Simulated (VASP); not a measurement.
Input of a VASP 6.6.1 run:

Contents of INCAR:

```
SYSTEM = AlCo
ALGO = Fast
EDIFF = 1E-6
ENCUT = 520
GGA = PS
ISIF = 2
ISMEAR = 0
LASPH = .TRUE.
LCHARG = .FALSE.
LREAL = .FALSE.
LWAVE = .FALSE.
NBANDS = 13
NELM = 100
PREC = Accurate
SIGMA = 0.15
```

KPOINTS

```
k-points
0
G
  22 22 22
  0 0 0
```

Contents of POSCAR:

```
AlCo
1.0
    2.9637148128      0.0000000000      0.0000000000
    0.0000000000      2.9637148128      0.0000000000
    0.0000000000      0.0000000000      2.8225855360
Al Co
1 1
Direct
    0.0000000000      0.0000000000      0.0000000000
    0.5000000000      0.5000000000      0.5000000000
```

Potentials or basis: VASP PAW PBE potentials, release 64 (Al, Co).

Run with:

```sh
$ cat potpaw_PBE.64/Al/POTCAR potpaw_PBE.64/Co/POTCAR > POTCAR
$ mpirun -np 1 vasp_std > vasp.out
```

Task: What does it give for the band gap on the k mesh?

Result: Zero (bands 6 and 7 overlap by 2.66 eV).

Task: Predict the pressure.

Result: -15.0 GPa.

Stress tensor (GPa, compression positive):
```
-17.46   0.00   0.00
  0.00 -17.46   0.00
  0.00   0.00  -9.94
```

Caveat: the cell differs from its parent crystal (strain +0.050 along x and y, +0.000 along z); the cell stands under tension; the PAW data sets were made with another functional, which shifts forces and pressure a little; the run has no spin polarisation. Spin polarisation is off, so any magnetic state and its effect on volume and gap are missing.

Timing: the PBEsol single point behind this (2 atoms in its input) took 5.3 min on one MPI rank of Intel Xeon 8259CL. The host was shared, so the time is rough.
